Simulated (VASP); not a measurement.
A run of VASP 6.6.1 is set up as follows.

The input INCAR:

```
SYSTEM = SnO2
PREC = Accurate
ENCUT = 520
EDIFF = 1E-6
ISMEAR = 0
SIGMA = 0.1
LREAL = .False.
LASPH = .True.
NELM = 60
ALGO = Normal
ISIF = 2
LWAVE = .False.
LCHARG = .True.
GGA = PE
LELF = .True.
LVHAR = .True.
NBANDS = 35
```

Contents of KPOINTS:

```
regular mesh
0
Gamma
  4 4 4
  0 0 0
```

File POSCAR:

```
SnO2
1.0
    2.8579776734     -2.8697041781     -0.1228917214
    2.8579776734      2.8697041781     -0.1228917214
   -2.6281910027      0.0000000000      5.3003170690
Sn O
2 4
Direct
    0.3746893356      0.6253106644      0.2500000000
    0.6253106644      0.3746893356      0.7500000000
    0.8272267037      0.5777878931      0.1548204755
    0.1727732963      0.4222121069      0.8451795245
    0.4222121069      0.1727732963      0.3451795245
    0.5777878931      0.8272267037      0.6548204755
```

Potentials or basis: VASP PAW PBE potentials, release 64 (Sn_d, O).

Command:

```bash
$ cat potpaw_PBE.64/Sn_d/POTCAR potpaw_PBE.64/O/POTCAR > POTCAR
$ mpirun -np 1 vasp_std > vasp.out
```

Question: Estimate the band gap on the k mesh.

Answer: 1.31 eV (least direct gap 1.63 eV).

Question: What does it give for the pressure?

Answer: 0.5 GPa.

Forces on the atoms (eV/Å):
```
Sn   0.000  0.000  0.000
Sn   0.000  0.000  0.000
O    0.002 -0.001  0.020
O   -0.002  0.001 -0.020
O   -0.002 -0.001 -0.020
O    0.002  0.001  0.020
```

Caveat: spin-orbit coupling is left out, which moves the levels of the heavy elements. A k mesh can miss the band edges.

Run time: a run of the PBE single point behind this (6 atoms in its input) took 67 s (wall time) on one MPI rank of Intel Xeon Platinum 8259CL (Skylake/Cascade Lake). The host was shared, so the time is rough.
